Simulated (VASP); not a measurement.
The system is WSe2.

```
CELL_PARAMETERS angstrom
3.27903 0.00000 0.00000
-1.63951 2.83972 0.00000
0.00000 0.00000 12.78861
ATOMIC_POSITIONS crystal
W 0.33333 0.66667 0.25000
W 0.66667 0.33333 0.75000
Se 0.33333 0.66667 0.61829
Se 0.66667 0.33333 0.11829
Se 0.33333 0.66667 0.88171
Se 0.66667 0.33333 0.38171
```

| Item | Value |
| --- | --- |
| Program | VASP 6.6.1 |
| Task | relaxation of cell and atoms |
| Functional | r2SCAN |
| Dispersion | rVV10 |
| Potentials or basis | VASP PAW PBE potentials, release 64 (W_sv, Se) |
| Cutoff | 550 eV |
| k mesh | 12 × 12 × 2 |
| Occupations | fermi-dirac, width 0.02 eV |
| Spin | no spin polarisation |

At the start: pressure 1.3 GPa; volume 19.85 Å³/atom.

Problem. How do energy, volume and symmetry change on relaxing?

Solution. Over 11 steps the energy falls by 7.2 meV/atom and the volume is 20.77 Å³/atom (+4.6 %); space group P6_3/mmc (No. 194, to 0.1 Å) before and after.

Step by step:
| step | energy change (eV) | largest force (eV/Å) | pressure (GPa) | volume (Å³) |
| --- | --- | --- | --- | --- |
| 1 | 0.0000 | 0.2438 | 1.31 | 119.08 |
| 2 | -0.0175 | 0.2888 | -0.96 | 121.89 |
| 3 | -0.0178 | 0.2833 | -0.68 | 121.52 |
| 4 | -0.0217 | 0.1268 | 1.05 | 121.52 |
| 5 | -0.0245 | 0.0351 | 0.36 | 121.52 |
| 6 | -0.0328 | 0.0223 | 0.27 | 122.25 |
| 7 | -0.0427 | 0.0067 | 0.14 | 124.08 |
| 8 | -0.0431 | 0.0111 | 0.12 | 124.47 |
| 9 | -0.0431 | 0.0118 | 0.12 | 124.54 |
| 10 | -0.0426 | 0.0571 | -0.41 | 124.92 |
| 11 | -0.0431 | 0.0025 | 0.01 | 124.62 |

Final structure:
```yaml
crystal:
  lattice:
    - [3.30518, 0.00000, 0.00000]
    - [-1.65259, 2.86237, 0.00000]
    - [0.00000, 0.00000, 13.17230]
  atoms:
    - { symbol: W, position: [0.33333, 0.66667, 0.25000] }
    - { symbol: W, position: [0.66667, 0.33333, 0.75000] }
    - { symbol: Se, position: [0.33333, 0.66667, 0.62338] }
    - { symbol: Se, position: [0.66667, 0.33333, 0.12338] }
    - { symbol: Se, position: [0.33333, 0.66667, 0.87662] }
    - { symbol: Se, position: [0.66667, 0.33333, 0.37662] }
```

Caveat: the PAW data sets were made with another functional, which shifts forces and pressure a little.

Time and hardware: the VASP run behind this (6 atoms in its input) took 1.7 h on 8 MPI ranks of AMD EPYC 7R13 (Zen 3). The command was `mpirun -np 8 vasp_std > vasp.out`. The host was shared, so the time is rough.
